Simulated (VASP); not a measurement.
Here is a VASP 6.6.1 calculation.

INCAR

```
PREC = Accurate ; ENCUT = 520
EDIFF = 1E-6 ; ISMEAR = 0
SIGMA = 0.05 ; LREAL = F
LASPH = T ; NELM = 60
ALGO = Normal ; ISIF = 2
LWAVE = F ; LCHARG = F
GGA = CA ; NBANDS = 46
NELECT = 72.0
```

File KPOINTS:

```
regular mesh
0
Gamma
  6 6 6
```

POSCAR

```
Zn4HSe4
1.0
   -3.9820046754     -3.9820046754      0.0000000000
   -3.9820046754      3.9820046754      0.0000000000
    3.9820046754      0.0000000000     -5.2585263399
Zn Se H
4 4 1
Direct
    1.0000000000      1.0000000000      1.0000000000
    0.5000000000      0.5000000000      1.0000000000
    1.0000000000      0.5000000000      1.0000000000
    0.5000000000      1.0000000000      1.0000000000
    0.1101682683      0.6101682683      0.7203365366
    0.6101682683      0.1101682683      0.7203365366
    0.8898317317      0.8898317317      0.2796634634
    0.3898317317      0.3898317317      0.2796634634
    0.9583126007      0.2916459340      0.4088740959
```

Potentials or basis: VASP PAW LDA potentials, release 64 (Zn, Se, H).

Launch:

```console
$ cat potpaw_LDA.64/Zn/POTCAR potpaw_LDA.64/Se/POTCAR potpaw_LDA.64/H/POTCAR > POTCAR
$ mpirun -np 1 vasp_std > vasp.out
```

**Question.** What does it give for the largest force?

**Answer.** 1.225 eV/Å.

Forces in eV/Å, atoms in the order of the input:
```
Zn  -0.129  0.397  0.142
Zn   0.297 -0.103  0.236
Zn   0.105 -0.291  0.231
Zn  -0.386  0.125  0.143
Se   0.387 -0.413  1.086
Se  -0.078  0.077 -0.114
Se  -0.442  0.422 -0.649
Se   0.070 -0.077  0.041
H    0.175 -0.138 -1.116
```

Caveat: the cell carries a net charge on a neutralising background, which shifts energy and pressure.

Timing: the LDA single point behind this (9 atoms in its input) took 17 min of wall time on one MPI rank of virtual AMD Turin. The host was shared with other jobs.
